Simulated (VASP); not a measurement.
# N (Fd-3m) in VASP: a series of runs, part 2 of 2

VASP 6.6.1. Earlier steps stand in the parts before.

### 3 Electric field gradients, PBE

This run uses another cell than the first one, of 8.70 Å³/atom.

Contents of INCAR:

```
SYSTEM = N
PREC = Accurate ; ENCUT = 520
EDIFF = 1E-8 ; ISMEAR = -1
SIGMA = 0.08 ; LREAL = .False.
LASPH = .True. ; NELM = 100
ALGO = Normal ; ISIF = 2
LWAVE = .False. ; LCHARG = .False.
GGA = PE ; LEFG = .True.
NBANDS = 12
```

Contents of KPOINTS:

```
regular mesh
0
Gamma
  16 16 16
  0 0 0
```

Contents of POSCAR:

```
N
1.0
    0.0000000000      2.0566024043      2.0566024043
    2.0566024043      0.0000000000      2.0566024043
    2.0566024043      2.0566024043      0.0000000000
N
2
Direct
    0.0000000000      0.0000000000      0.0000000000
    0.2500000000      0.2500000000      0.2500000000
```

Potentials or basis: VASP PAW PBE potentials, release 64 (N).

On the command line:

```
$ cat potpaw_PBE.64/N/POTCAR > POTCAR
$ mpirun -np 1 vasp_std > vasp.out
```

OUTCAR:

```text
SYSTEM = N
   PREC = Accurate
   ENCUT = 520
   EDIFF = 1E-8
   ISMEAR = -1
   LREAL = .False.
   LASPH = .True.
   NELM = 100
   ISIF = 2
   GGA = PE

 ion  position               nearest neighbor table
   1  0.000  0.000  0.000-
   2  0.250  0.250  0.250-

  LATTYP: Found a face centered cubic cell.
 ALAT       =     4.1132048086

  Lattice vectors:

 A1 = (   0.0000000000,   2.0566024043,   2.0566024043)
 A2 = (   2.0566024043,   0.0000000000,   2.0566024043)
 A3 = (   2.0566024043,   2.0566024043,   0.0000000000)
[... 571 lines left out ...]

  FREE ENERGIE OF THE ION-ELECTRON SYSTEM (eV)
  ---------------------------------------------------
  free  energy   TOTEN  =       -10.3825729025 eV

  energy  without entropy=      -10.3634651765  energy(sigma->0) =      -10.37301904

 Electric field gradients (V/A^2)
---------------------------------------------------------------------
 ion       V_xx      V_yy      V_zz      V_xy      V_xz      V_yz
---------------------------------------------------------------------
   1      -0.000     0.000     0.000    -0.000    -0.000    -0.000
   2      -0.000     0.000     0.000    -0.000    -0.000    -0.000
---------------------------------------------------------------------

 Electric field gradients after diagonalization (V/A^2)
 (convention: |V_zz| > |V_xx| > |V_yy|)
----------------------------------------------------------------------
 ion       V_xx      V_yy      V_zz     asymmetry (V_yy - V_xx)/ V_zz
----------------------------------------------------------------------
   1       0.000     0.000    -0.000       0.000
   2       0.000     0.000    -0.000       0.000
----------------------------------------------------------------------

           NMR quadrupolar parameters

 Cq : quadrupolar parameter    Cq=e*Q*V_zz/h
 eta: asymmetry parameters     (V_yy - V_xx)/ V_zz
 Q  : nuclear electric quadrupole moment in mb (millibarn)
----------------------------------------------------------------------
 ion       Cq(MHz)       eta       Q (mb)
----------------------------------------------------------------------
   1      -0.000       0.000       1.000
   2      -0.000       0.000       1.000
----------------------------------------------------------------------
```

OSZICAR:

```text
N       E                     dE             d eps       ncg     rms          rms(c)
DAV:   1     0.217747278328E+02    0.21775E+02   -0.55499E+03  3544   0.800E+02
DAV:   2    -0.952634280763E+01   -0.31301E+02   -0.29723E+02  4444   0.169E+02
DAV:   3    -0.104141541909E+02   -0.88781E+00   -0.88160E+00  3948   0.242E+01
DAV:   4    -0.104162228253E+02   -0.20686E-02   -0.20686E-02  3772   0.138E+00
DAV:   5    -0.104162271312E+02   -0.43058E-05   -0.43059E-05  3964   0.609E-02    0.292E+00
DAV:   6    -0.103906914601E+02    0.25536E-01   -0.13416E-02  3708   0.934E-01    0.175E+00
DAV:   7    -0.103825745032E+02    0.81170E-02   -0.15427E-02  3700   0.985E-01    0.240E-01
DAV:   8    -0.103825470448E+02    0.27458E-04   -0.63940E-04  3584   0.227E-01    0.245E-02
DAV:   9    -0.103825668213E+02   -0.19777E-04   -0.15036E-05  3752   0.373E-02    0.973E-03
DAV:  10    -0.103825726916E+02   -0.58702E-05   -0.70066E-06  3592   0.203E-02    0.185E-03
DAV:  11    -0.103825728332E+02   -0.14167E-06   -0.18997E-07  3936   0.403E-03    0.891E-04
DAV:  12    -0.103825728845E+02   -0.51288E-07   -0.15468E-08  3480   0.119E-03    0.170E-04
DAV:  13    -0.103825729042E+02   -0.19699E-07   -0.13814E-09  1824   0.323E-04    0.261E-05
DAV:  14    -0.103825729025E+02    0.17728E-08   -0.91571E-11  1812   0.115E-04
   1 F= -.10382573E+02 E0= -.10373019E+02  d E =-.191077E-01
```

Wall time 20 s (1 thread of Intel Xeon Platinum 8375C at 2.90GHz (Ice Lake), shared host); peak memory 0.14 GiB.

What came out:

```
Free energy                             : -10.3826 eV
Pressure                                : 9.3 GPa
Band gap on the k mesh                  : zero (bands 5 and 6 overlap by 1.93 eV)
Largest electric field gradient by atom : under 0.05 V/Å² on every atom
```

Caveat: the cell stands under pressure.

### 4 Electric field gradients, PBE, collinear spin, ferromagnetic start

This run uses another cell than the first one, of 9.16 Å³/atom.

Contents of INCAR:

```
PREC = Accurate
ENCUT = 520
EDIFF = 1E-8
ISMEAR = -1
SIGMA = 0.08
LREAL = False
LASPH = True
NELM = 150
ALGO = Normal
ISIF = 2
LWAVE = False
LCHARG = False
ISPIN = 2
MAGMOM = 0.2 0.2
LORBIT = 11
GGA = PE
LEFG = True
NBANDS = 16
```

Contents of KPOINTS:

```
Automatic mesh
0
Gamma
  13 13 13
```

Contents of POSCAR:

```
N
1.0
    0.0000000000      2.0920680360      2.0920680360
    2.0920680360      0.0000000000      2.0920680360
    2.0920680360      2.0920680360      0.0000000000
N
2
Direct
    0.0000000000      0.0000000000      0.0000000000
    0.2500000000      0.2500000000      0.2500000000
```

Potentials or basis: VASP PAW PBE potentials, release 64 (N).

On the command line:

```
$ cat potpaw_PBE.64/N/POTCAR > POTCAR
$ mpirun -np 1 vasp_std > vasp.out
```

OUTCAR:

```text
PREC = Accurate
   ENCUT = 520
   EDIFF = 1E-8
   ISMEAR = -1
   LREAL = False
   LASPH = True
   NELM = 150
   ISIF = 2
   ISPIN = 2
   LORBIT = 11
   GGA = PE

 ion  position               nearest neighbor table
   1  0.000  0.000  0.000-
   2  0.250  0.250  0.250-

  LATTYP: Found a face centered cubic cell.
 ALAT       =     4.1841360720

  Lattice vectors:

 A1 = (   0.0000000000,   2.0920680360,   2.0920680360)
 A2 = (   2.0920680360,   0.0000000000,   2.0920680360)
 A3 = (   2.0920680360,   2.0920680360,   0.0000000000)

Analysis of symmetry for initial positions (statically):
=====================================================================
 Subroutine PRICEL returns:
 Original cell was already a primitive cell.

 Routine SETGRP: Setting up the symmetry group for a
 face centered cubic supercell.

 Subroutine GETGRP returns: Found 48 space group operations
[... 1134 lines left out ...]
 -----------------------------------------------------------------------------------
    total drift:                               -0.000000      0.000000      0.000000

  FREE ENERGIE OF THE ION-ELECTRON SYSTEM (eV)
  ---------------------------------------------------
  free  energy   TOTEN  =       -10.4172048153 eV

  energy  without entropy=      -10.4056002735  energy(sigma->0) =      -10.41140254

 Electric field gradients (V/A^2)
---------------------------------------------------------------------
 ion       V_xx      V_yy      V_zz      V_xy      V_xz      V_yz
---------------------------------------------------------------------
   1      -0.000     0.000     0.000    -0.000    -0.000    -0.000
   2      -0.000     0.000     0.000    -0.000    -0.000    -0.000
---------------------------------------------------------------------

 Electric field gradients after diagonalization (V/A^2)
 (convention: |V_zz| > |V_xx| > |V_yy|)
----------------------------------------------------------------------
 ion       V_xx      V_yy      V_zz     asymmetry (V_yy - V_xx)/ V_zz
----------------------------------------------------------------------
   1       0.000     0.000    -0.001       0.000
   2       0.000     0.000    -0.001       0.000
----------------------------------------------------------------------

           NMR quadrupolar parameters

 Cq : quadrupolar parameter    Cq=e*Q*V_zz/h
 eta: asymmetry parameters     (V_yy - V_xx)/ V_zz
 Q  : nuclear electric quadrupole moment in mb (millibarn)
----------------------------------------------------------------------
 ion       Cq(MHz)       eta       Q (mb)
----------------------------------------------------------------------
   1      -0.000       0.000       1.000
   2      -0.000       0.000       1.000
----------------------------------------------------------------------

 total charge

# of ion       s       p       d       tot
------------------------------------------
    1        1.421   1.959   0.000   3.380
    2        1.421   1.959   0.000   3.380
--------------------------------------------------
tot          2.843   3.917   0.000   6.760

 magnetization (x)

# of ion       s       p       d       tot
------------------------------------------
    1       -0.000  -0.000   0.000  -0.000
    2       -0.000  -0.000   0.000  -0.000
--------------------------------------------------
tot         -0.000  -0.000   0.000  -0.000
```

Run time: 40 s. Hardware: 1 thread of Intel Xeon Platinum 8375C at 2.90GHz (Ice Lake), shared host; peak memory 0.16 GiB.

What came out:

- Free energy: -10.4172 eV
- Pressure: 0.0 GPa
- Band gap on the k mesh: zero (filled and empty bands overlap)
- Net moment: 0.00 μB per cell
- Largest electric field gradient by atom: under 0.05 V/Å² on every atom
- Valence electrons inside the program's atomic spheres: N 3.38

### 5 The runs side by side

| spin | cell | k mesh | gap on the mesh (eV) | pressure (GPa) |
| --- | --- | --- | --- | --- |
| off | a = 3.007 Å, angles 60.0°, 2 atoms | 13 × 13 × 13 | none | -7.0 |
| off | a = 2.908 Å, angles 60.0°, 2 atoms | 16 × 16 × 16 | none | 9.3 |
| collinear, ferromagnetic start | a = 2.959 Å, angles 60.0°, 2 atoms | 13 × 13 × 13 | none | 0.0 |

Alike in all rows: task electric field gradients; level PBE; potentials or basis VASP PAW PBE potentials, release 64 (N); cutoff (eV) 520; smearing fermi-dirac 0.08 eV.

Caveats: the cell stands under tension (at least some runs); the cell stands under pressure (at least some runs).

Absolute energies hang on the potentials; compare differences alone.
